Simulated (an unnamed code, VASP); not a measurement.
# TiSi2 in VASP and in the unnamed code

```
Ti Si
1.0
    -1.49188    1.72901    4.24504
     1.49188   -1.72901    4.24504
     1.49188    1.72901   -4.24504
Ti Si
1 2
Direct
  0.00000 0.00000 0.00000
  0.31280 0.31280 0.00000
  0.68720 0.68720 0.00000
```

Alike in both runs: task single point; functional LDA; k mesh 18 × 18 × 18; occupations gaussian, width 0.15 eV; no spin polarisation.

```csv
,VASP,unnamed code
version,VASP 6.6.1,unnamed code
potentials or method,"VASP PAW LDA potentials, release 64 (Ti_sv, Si)","scalar-relativistic, plane waves, PAW"
plane-wave cutoff (eV),520,520
valence electrons in the cell,20,20
```

The unnamed code gave:

| Property | Result |
| --- | --- |
| gap on the k mesh at the Fermi level (eV) | none |
| pressure (GPa) | -8.7 |
| traceless stress, the component that is largest in VASP (GPa) | -3.53 |
| rms of the force components (eV/Å) | 0.562 |

Q: Estimate VASP's values.

A: gap on the k mesh at the Fermi level (eV): none; pressure (GPa): -8.5; traceless stress, the component that is largest in VASP (GPa): -3.54; rms of the force components (eV/Å): 0.562.

The unnamed code warns that its potentials were made for another functional, while VASP's fit it. LDA's correlation is that of Perdew and Zunger in VASP and of Perdew and Wang (1992) in the unnamed code. Atom by atom the forces differ by 0.001 eV/Å (rms over components). A gap of «none» marks a metal or a gap that the smearing closes.

How long it took:

|  | VASP | unnamed code |
| --- | --- | --- |
| wall time | not given | 31 s |
| run on | 1 core | 2 threads |
| processor | Intel Xeon 6975P-C (Granite Rapids) | Arm Neoverse N1 |
| launch command | `mpirun -np 1 vasp_std > vasp.out` | `dft run input.yaml --threads 2 --pin off --max-ram 4096MiB --backend cpu --events-out ev --progress --plain --runs-dir out` |

Each time is that of a single run on a host shared with other jobs, which can slow it. A run may also have computed things that aren't shown. The unnamed code was a development build.
